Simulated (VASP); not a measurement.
Fe:

```
Fe
1.0
    -1.44300    1.44300    1.44300
     1.44300   -1.44300    1.44300
     1.44300    1.44300   -1.44300
Fe
1
Direct
  0.00000 0.00000 0.00000
```

```yaml
Program: VASP 6.6.1
Task: relaxation of cell and atoms
Functional: RPBE
Potentials_or_basis: VASP PAW PBE potentials, release 64 (Fe)
Cutoff: 600 eV
k_mesh: 10 × 10 × 10
Occupations: fermi-dirac, width 0.02 eV
Spin: collinear spin, ferromagnetic start
Starting_moments: "[3.5] μB"
```

At the start: pressure -4.9 GPa; volume 12.02 Å³/atom.

Question: How do energy, volume and symmetry change on relaxing?

Answer: Over 3 steps the energy falls by 7.9 meV/atom and the volume is 11.58 Å³/atom (-3.6 %); space group Im-3m (No. 229, to 0.1 Å) before and after; moment 2.14 μB per cell.

Step by step:
| step | energy change (eV) | largest force (eV/Å) | pressure (GPa) | volume (Å³) |
| --- | --- | --- | --- | --- |
| 1 | 0.0000 | 0.0000 | -4.88 | 12.02 |
| 2 | -0.0057 | 0.0000 | 3.67 | 11.39 |
| 3 | -0.0079 | 0.0000 | 0.24 | 11.58 |

Final structure:
```
CELL_PARAMETERS angstrom
-1.42530 1.42530 1.42530
1.42530 -1.42530 1.42530
1.42530 1.42530 -1.42530
ATOMIC_POSITIONS crystal
Fe 0.00000 0.00000 0.00000
```

Caveat: the PAW data sets were made with another functional, which shifts forces and pressure a little.

Run time: the RPBE cell relaxation behind this took 38 s on one MPI rank of Intel Xeon 8481C. Command: `mpirun -np 1 vasp_std > vasp.out`. The host was shared, so the time is rough.
